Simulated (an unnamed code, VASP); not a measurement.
Rb in VASP and in the unnamed code

```
CELL_PARAMETERS angstrom
0.00000 3.17702 3.17702
3.17702 0.00000 3.17702
3.17702 3.17702 0.00000
ATOMIC_POSITIONS crystal
Rb 0.00000 0.00000 0.00000
```

Change from the starting cell: volume scaled by 0.703, to set the pressure.

Alike in both runs: task single point; functional PBE; k mesh 11 × 11 × 11; occupations fermi-dirac, width 0.08 eV; no spin polarisation.

```csv
,VASP,unnamed code
version,VASP 6.6.1,unnamed code
potentials or method,"VASP PAW PBE potentials, release 64 (Rb_sv)","PAW with the unnamed code's default frozen-core files, scalar-relativistic"
plane-wave cutoff (eV),500,420
valence electrons in the cell,9,9
```

|  | VASP | unnamed code | unnamed code less VASP |
| --- | --- | --- | --- |
| pressure (GPa) | 1.9 | 1.9 | 0.00 |

The functional is the same, so the differences come from potentials, cutoffs and numerics.

Run times:

|  | VASP | unnamed code |
| --- | --- | --- |
| wall time | not given | 1.6 s |
| run on | 1 core | 1 thread |
| processor | Intel Xeon 8259CL | Arm Neoverse V2 |
| launch command | `mpirun -np 1 vasp_std > vasp.out` | `dft run input.yaml --threads 1 --pin off --max-ram 3584MiB --backend cpu --events-out ev --progress --plain --runs-dir out` |

Each run was timed once on a shared host, so it is rough. A time includes anything else that the run computed. The unnamed code was a development build. These times show the scale of the cost.
